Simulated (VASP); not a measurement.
# SnO in VASP: a series of runs

SnO is run at these levels: PBE, r2SCAN; tasks: single point.

Everything below comes from runs of VASP 6.6.1. Logs are shortened: lines on timing, memory, paths and dates and some standing lists are left out, and cuts for length are marked.

## (1) The cell of the first run

The cell holds a slab with vacuum, 4 atoms: a = 3.792 Å, b = 3.754 Å, c = 27.705 Å, α = 90.00°, β = 90.00°, γ = 89.71°.

## (2) Single point, PBE (shear xy strain +0.5%)

File INCAR:

```
SYSTEM = SnO
  PREC = Accurate
  ENCUT = 520
  EDIFF = 1E-6
  ISMEAR = -1
  SIGMA = 0.02
  LREAL = .False.
  LASPH = .True.
  NELM = 120
  ALGO = Normal
  ISIF = 2
  LWAVE = .False.
  LCHARG = .True.
  LDIPOL = .True.
  IDIPOL = 3
  DIPOL = 0.5 0.5 0.343
  GGA = PE
  LELF = .True.
  LVHAR = .True.
  LVACPOTAV = .True.
  NBANDS = 28
  GGA_COMPAT = .False.
  NELMDL = -8
```

File KPOINTS:

```
Automatic mesh
0
Gamma
  8 8 1
  0 0 0
```

File POSCAR:

```
SnO
1.0
    3.7919736522      0.0094799341      0.0000000000
    0.0093842551      3.7537020491      0.0000000000
    0.0000000000      0.0000000000     27.7045215992
Sn O
2 2
Direct
    0.3000000000      0.0000000000      0.3851761143
    0.8000000000      0.5000000000      0.3006325156
    0.3000000000      0.5000000000      0.3425384954
   -0.2000000000      0.0000000000      0.3432701345
```

Potentials or basis: VASP PAW PBE potentials, release 64 (Sn_d, O).

Started as:

```sh
> cat potpaw_PBE.64/Sn_d/POTCAR potpaw_PBE.64/O/POTCAR > POTCAR
> mpirun -np 1 vasp_std > vasp.out
```

OUTCAR:

```text
SYSTEM = SnO
   PREC = Accurate
   ENCUT = 520
   EDIFF = 1E-6
   ISMEAR = -1
   LREAL = .False.
   LASPH = .True.
   NELM = 120
   ISIF = 2
   GGA = PE
   NELMDL = -8

 ion  position               nearest neighbor table
   1  0.300  0.000  0.385-   3 2.22   3 2.22   4 2.22   4 2.22   2 3.55   2 3.55   2 3.56   2 3.56

   2  0.800  0.500  0.301-   4 2.22   4 2.22   3 2.22   3 2.22   1 3.55   1 3.55   1 3.56   1 3.56

   3  0.300  0.500  0.343-   1 2.22   1 2.22   2 2.22   2 2.22
   4  0.800  0.000  0.343-   2 2.22   2 2.22   1 2.22   1 2.22

  LATTYP: Found a simple monoclinic cell.
 ALAT       =     3.7537137794
 B/A-ratio  =     7.3805631509
 C/A-ratio  =     1.0101956955
 COS(beta)  =    -0.0049999687

  Lattice vectors:

 A1 = (   0.0093842551,   3.7537020491,   0.0000000000)
 A2 = (   0.0000000000,   0.0000000000, -27.7045215992)
 A3 = (  -3.7919736522,  -0.0094799341,   0.0000000000)

Analysis of symmetry for initial positions (statically):
=====================================================================
 Subroutine PRICEL returns:
 Original cell was already a primitive cell.

 Routine SETGRP: Setting up the symmetry group for a
 simple monoclinic supercell.

 Subroutine GETGRP returns: Found  4 space group operations
 (whereof  1 operations were pure point group operations)
 out of a pool of  4 trial point group operations.

The static configuration has the point symmetry C_1 .
 The point group associated with its full space group is C_2h.

Analysis of symmetry for dynamics (positions and initial velocities):
=====================================================================
 Subroutine PRICEL returns:
 Original cell was already a primitive cell.

 Routine SETGRP: Setting up the symmetry group for a
 simple monoclinic supercell.

 Subroutine GETGRP returns: Found  4 space group operations
 (whereof  1 operations were pure point group operations)
 out of a pool of  4 trial point group operations.

The dynamic configuration has the point symmetry C_1 .
 The point group associated with its full space group is C_2h.

 Subroutine INISYM returns: Found  4 space group operations
 (whereof  1 operations are pure point group operations),
 and found     1 'primitive' translations

----------------------------------------------------------------------------------------

                                     Primitive cell

  volume of cell :     394.3420

  direct lattice vectors                    reciprocal lattice vectors
     3.791973652  0.009479934  0.000000000     0.263716561 -0.000659291  0.000000000
     0.009384255  3.753702049  0.000000000    -0.000666013  0.266405335  0.000000000
     0.000000000  0.000000000 27.704521599     0.000000000  0.000000000  0.036095191

  length of vectors
     3.791985502  3.753713779 27.704521599     0.263717385  0.266406167  0.036095191

  position of ions in fractional coordinates (direct lattice)
     0.300000000  1.000000000  0.385176114
     0.800000000  0.500000000  0.300632516
     0.300000000  0.500000000  0.342538495
     0.800000000  1.000000000  0.343270135

  ion indices of the primitive-cell ions
   primitive index   ion index
                 1           1
                 2           2
                 3           3
                 4           4

----------------------------------------------------------------------------------------

 KPOINTS: Automatic mesh

Automatic generation of k-mesh.
 Grid dimensions read from file:
 generate k-points for:    8    8    1

 Generating k-lattice:

  Cartesian coordinates                     Fractional coordinates (reciprocal lattice)
     0.032964570 -0.000082411  0.000000000     0.125000000 -0.000000000  0.000000000
    -0.000083252  0.033300667  0.000000000    -0.000000000  0.125000000  0.000000000
     0.000000000  0.000000000  0.036095191     0.000000000  0.000000000  1.000000000

  Length of vectors
     0.032964673  0.033300771  0.036095191

  Shift w.r.t. Gamma in fractional coordinates (k-lattice)
     0.000000000  0.000000000  0.000000000

 Subroutine IBZKPT returns following result:
 ===========================================

 Found     34 irreducible k-points:

 Following reciprocal coordinates:
            Coordinates               Weight
  0.000000  0.000000  0.000000      1.000000
  0.125000  0.000000  0.000000      2.000000
  0.250000  0.000000  0.000000      2.000000
  0.375000  0.000000  0.000000      2.000000
  0.500000  0.000000  0.000000      1.000000
 -0.000000  0.125000  0.000000      2.000000
[... 16 lines left out ...]
  0.125000  0.375000  0.000000      2.000000
  0.250000  0.375000  0.000000      2.000000
 [... further k-points ...]
   k-points           NKPTS =     34   k-points in BZ     NKDIM =     34   number of bands    NBANDS=     28
   number of dos      NEDOS =    301   number of ions     NIONS =      4
   total plane-waves  NPLWV = 164640
   dimension x,y,z NGX =    28 NGY =   28 NGZ =  210
   dimension x,y,z NGXF=    56 NGYF=   56 NGZF=  420
   ions per type =               2   2
   NGX,Y,Z   is equivalent  to a cutoff of  12.28, 12.40, 12.60 a.u.
   NGXF,Y,Z  is equivalent  to a cutoff of  24.55, 24.80, 25.20 a.u.
 SYSTEM =  SnO
   PREC   = accura    normal or accurate (medium, high low for compatibility)
   ISTART =      0    job   : 0-new  1-cont  2-samecut
   ICHARG =      2    charge: 1-file 2-atom 10-const
   ISPIN  =      1    spin polarized calculation?
   LNONCOLLINEAR =      F non collinear calculations
   LSORBIT =      F    spin-orbit coupling
   LASPH  =      T    aspherical Exc in radial PAW
   ENCUT  =  520.0 eV  38.22 Ry    6.18 a.u.   7.05  6.98 51.51*2*pi/ulx,y,z
   NELM   =    120;   NELMIN=  2; NELMDL= -8     # of ELM steps
   EDIFF  = 0.1E-05   stopping-criterion for ELM
   LREAL  =      F    real-space projection
   EDIFFG = 0.1E-04   stopping-criterion for IOM
   NSW    =      0    number of steps for IOM
   IBRION =     -1    ionic relax: 0-MD 1-quasi-New 2-CG
   NFREE  =      0    steps in history (QN), initial steepest desc. (CG)
   ISIF   =      2    stress and relaxation
   ISYM   =      2    0-nonsym 1-usesym 2-fastsym
   POTIM  = 0.5000    time-step for ionic-motion
   TEBEG  =    0.0;   TEEND  =   0.0 temperature during run
   PSTRESS=    0.0 pullay stress
   NELECT =      40.0000    total number of electrons
   NUPDOWN=      -1.0000    fix difference up-down
   EMIN   =  10.00;   EMAX   =-10.00  energy-range for DOS
   EFERMI =   0.00;   METHOD = LEGACY
   ISMEAR =    -1;   SIGMA  =   0.02  broadening in eV -4-tet -1-fermi 0-gaus
   EFERMI_NEDOS =   21; number of points for ismear=-14 and -15
   IALGO  =     38    algorithm
   IMIX   =      4    mixing-type and parameters
     AMIX     =   0.40;   BMIX     =  1.00
     AMIX_MAG =   1.60;   BMIX_MAG =  1.00
  volume/ion in A,a.u.               =      98.59       665.29
  Fermi-wavevector in a.u.,A,eV,Ry     =   0.763491  1.442788  7.931084  0.582918
  Thomas-Fermi vector in A             =   1.863184
   LORBIT       =      0    0 simple, 1 ext, 2 COOP (PROOUT), +10 PAW based schemes
   GGA     = PE    functional components
   LHFCALC =     F    Hartree Fock is set to
   AEXX    =    0.0000 exact exchange contribution
   IVDW    =     0    specifies the selected vdW correction
   LEPSILON=     F    determine dielectric tensor
   LRPA    =     F    only Hartree local field effects (RPA)
 non-spin polarized calculation
  energy-cutoff  :      520.00
  volume of cell :      394.34
 maximum number of plane-waves:     10668
   NGX = 15   NGY = 13   NGZ =103

 dipolmoment           0.000000      0.000000     -0.000000 electrons x Angstroem

 number of electron      40.0000003 magnetization

 dipolmoment           0.000000      0.000000      0.000000 electrons x Angstroem

 Free energy of the ion-electron system (eV)
  ---------------------------------------------------
  ext. energy  EPLUGINS =         0.00000000
  ---------------------------------------------------
  free energy    TOTEN  =       -22.53235628 eV

  energy without entropy =      -22.53235628  energy(sigma->0) =      -22.53235628

 E-fermi :  -2.9251     XC(G=0):  -2.3352

 val. band max:       -3.4181382050   @ k =  -0.1250   0.2500   0.0000
 cond. band min:      -0.3669396718   @ k =  -0.3750   0.3750   0.0000
 fundamental gap:      3.0511985333
 Fermi energy:        -2.9251191585

 k-point     1 :       0.0000    0.0000    0.0000
  band No.  band energies     occupation
      1     -24.0871      2.00000
      2     -23.6625      2.00000
      3     -23.6220      2.00000
      4     -23.6186      2.00000
      5     -23.5960      2.00000
      6     -23.5676      2.00000
[... 20 lines left out ...]
     27       2.3707      0.00000
     28       2.6152      0.00000

 k-point     2 :       0.1250    0.0000    0.0000
  band No.  band energies     occupation
      1     -24.0801      2.00000
      2     -23.6638      2.00000
      3     -23.6222      2.00000
      4     -23.6187      2.00000
      5     -23.6021      2.00000
      6     -23.5999      2.00000
[... 20 lines left out ...]
     27       2.5098      0.00000
     28       2.7749      0.00000

 k-point     3 :       0.2500    0.0000    0.0000
  band No.  band energies     occupation
      1     -24.0603      2.00000
      2     -23.7613      2.00000
      3     -23.6242      2.00000
      4     -23.6200      2.00000
      5     -23.6160      2.00000
      6     -23.6098      2.00000
[... 20 lines left out ...]
     27       2.9097      0.00000
     28       3.0272      0.00000

 k-point     4 :       0.3750    0.0000    0.0000
  band No.  band energies     occupation
      1     -24.0268      2.00000
      2     -23.8826      2.00000
      3     -23.6266      2.00000
      4     -23.6197      2.00000
      5     -23.6102      2.00000
      6     -23.6080      2.00000
[... 578 lines left out ...]
     27       3.4748      0.00000
     28       3.8491      0.00000

 k-point    23 :       0.1250    0.3750    0.0000
  band No.  band energies     occupation
      1     -24.0326      2.00000
      2     -23.9066      2.00000
      3     -23.6263      2.00000
      4     -23.6221      2.00000
      5     -23.6092      2.00000
      6     -23.6041      2.00000
[... 20 lines left out ...]
     27       3.6364      0.00000
     28       3.7122      0.00000

 k-point    24 :       0.2500    0.3750    0.0000
  band No.  band energies     occupation
      1     -24.0345      2.00000
      2     -23.9460      2.00000
      3     -23.6201      2.00000
      4     -23.6152      2.00000
      5     -23.6078      2.00000
      6     -23.6032      2.00000
[... 20 lines left out ...]
     27       4.1214      0.00000
     28       4.1285      0.00000

 [... further k-points ...]

------------------------ aborting loop because EDIFF is reached ----------------------------------------

  FORCE on cell =-STRESS in cart. coord.  units (eV):
  Direction    XX          YY          ZZ          XY          YZ          ZX
  --------------------------------------------------------------------------------------
  -------------------------------------------------------------------------------------
  Total        2.2032169      2.1948103      1.4233175     -0.1713316      0.0000000      0.0000000
  in kB        8.9514788      8.9173236      5.7828153     -0.6961055      0.0000000      0.0000000
  external PRESSURE =       7.8838726 kB  Pullay stress =       0.0000000 kB

 VOLUME and BASIS-vectors are now :
 -----------------------------------------------------------------------------
  energy-cutoff  :      520.00
  volume of cell :      394.34
      direct lattice vectors                 reciprocal lattice vectors
     3.791973652  0.009479934  0.000000000     0.263716561 -0.000659291  0.000000000
     0.009384255  3.753702049  0.000000000    -0.000666013  0.266405335  0.000000000
     0.000000000  0.000000000 27.704521599     0.000000000  0.000000000  0.036095191

 POSITION                                       TOTAL-FORCE (eV/Angst)
 -----------------------------------------------------------------------------------
      1.13759      0.00284     10.67112         0.000000      0.000000      0.636143
      3.03827      1.88443      8.32888         0.000000      0.000000     -0.636143
      1.14228      1.87970      9.48987         0.000000      0.000000     -0.011456
      3.03358      0.00758      9.51013        -0.000000     -0.000000      0.011456
 -----------------------------------------------------------------------------------
    total drift:                               -0.000131      0.000011      0.000005

  FREE ENERGIE OF THE ION-ELECTRON SYSTEM (eV)
  ---------------------------------------------------
  free  energy   TOTEN  =       -22.5323562759 eV

  energy  without entropy=      -22.5323562759  energy(sigma->0) =      -22.53235628

 vacuum level on the upper side and lower side of the slab         2.046         2.046
```

It took 14 min on 1 thread of Oxide Virtual Turin-like, shared host; peak memory 0.55 GiB.

What came out:

- Free energy: -22.5324 eV
- Largest force: 0.636 eV/Å
- Band gap on the k mesh: 3.05 eV (least direct gap 3.28 eV)

Forces on the atoms (eV/Å):
```
Sn   0.000  0.000  0.636
Sn   0.000  0.000 -0.636
O    0.000  0.000 -0.011
O    0.000  0.000  0.011
```

Caveat: the cell differs from its parent crystal (shear xy strain +0.5%); spin-orbit coupling is left out, which moves the levels of the heavy elements.

(Part 1 of 2 ends here.)
